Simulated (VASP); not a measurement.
Input of a VASP 6.6.1 run:

INCAR

```
ALGO = Normal ; EDIFF = 1E-6
ENCUT = 700 ; GGA = CA
GGA_COMPAT = F ; ISIF = 2
ISMEAR = 0 ; LASPH = T
LCHARG = T ; LELF = T
LREAL = F ; LVHAR = T
LWAVE = F ; NBANDS = 22
NELM = 120 ; PREC = Accurate
SIGMA = 0.05
```

Contents of KPOINTS:

```
k-points
0
Gamma
  12 12 6
```

File POSCAR:

```
NiO2
1.0
    2.6525108924      0.0000000000      0.0000000000
   -1.3262554462      2.2971418167      0.0000000000
    0.0000000000      0.0000000000      4.5631144882
Ni O
1 2
Direct
    0.0000000000      0.0000000000      0.5000000000
    0.6666666667      0.3333333333      0.7186230907
    0.3333333333      0.6666666667      0.2813769093
```

Potentials or basis: VASP PAW LDA potentials, release 64 (Ni_sv_GW, O).

Launch:

```bash
$ cat potpaw_LDA.64/Ni_sv_GW/POTCAR potpaw_LDA.64/O/POTCAR > POTCAR
$ mpirun -np 1 vasp_std > vasp.out
```

**Question.** Estimate the band gap on the k mesh.

**Answer.** 0.96 eV (least direct gap 1.11 eV).

**Question.** What does it give for the largest force?

**Answer.** 0.344 eV/Å.

Stress tensor (GPa, compression positive):
```
16.92  0.00  0.00
 0.00 16.92  0.00
 0.00  0.00 -5.75
```

Caveat: the stress differs along the axes, from -6 to 17 GPa; the run has no spin polarisation. A k mesh can miss the band edges.

Cost: the LDA single point behind this (3 atoms in its input) took 81 s (wall time) on one MPI rank of Intel Xeon Platinum 8559C (Emerald Rapids). The host was shared with other jobs, which can slow a run.
